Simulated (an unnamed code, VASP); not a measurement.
# Mg3Cd2Te5 in VASP and in the unnamed code

```
CELL_PARAMETERS angstrom
-2.31295 2.31295 16.30519
2.31295 -2.31295 16.30519
2.31295 2.31295 -16.30519
ATOMIC_POSITIONS crystal
Mg 0.09863 0.09863 0.00000
Mg 0.50000 0.50000 0.00000
Mg 0.90137 0.90137 0.00000
Cd 0.69898 0.69898 0.00000
Cd 0.30102 0.30102 0.00000
Te 0.04932 0.54932 0.50000
Te 0.45068 0.95068 0.50000
Te 0.85238 0.35238 0.50000
Te 0.25000 0.75000 0.50000
Te 0.64762 0.14762 0.50000
```

Alike in both runs: functional PBE; k mesh 6 × 6 × 6; occupations gaussian, width 0.1 eV; no spin polarisation.

The unnamed code relaxed the structure, and its values are those at the end. VASP's run is a single point on that final structure, the one shown.

|  | VASP | unnamed code |
| --- | --- | --- |
| version | VASP 6.6.1 | unnamed code |
| potentials or method | VASP PAW PBE potentials, release 64 (Mg, Cd, Te) | scalar-relativistic, plane waves, PAW |
| plane-wave cutoff (eV) | 520 | 420 |
| valence electrons in the cell | 60 | 150 |

VASP gave:

* gap on the k mesh at the Fermi level (eV): 1.48
* least direct gap on the mesh (eV): 1.48
* pressure (GPa): 0.3
* rms of the force components (eV/Å): 0.007

Question: Which values does the unnamed code return?

Answer: gap on the k mesh at the Fermi level (eV): 1.48; least direct gap on the mesh (eV): 1.48; pressure (GPa): 0.3; rms of the force components (eV/Å): 0.004.

VASP's potentials hold 60 valence electrons a cell and the unnamed code's 150, so a difference there can come from the potentials and not from the codes.

Neither program's run includes spin-orbit coupling.

Run times:

|  | VASP | unnamed code |
| --- | --- | --- |
| wall time | not given | 142 s |
| run on | 1 core | 4 threads |
| processor | Intel Xeon 6975P-C (Granite Rapids) | Intel Xeon at 2.7 GHz |
| launch command | `mpirun -np 1 vasp_std > vasp.out` | `dft run input.yaml --threads 4 --pin off --max-ram 8192MiB --backend cpu --events-out ev --progress --plain --runs-dir out` |

Each run was timed once on a shared host, so it is rough. The unnamed code's time covers its whole relaxation, of 5 steps. The unnamed code was a development build. These times show the scale of the cost.
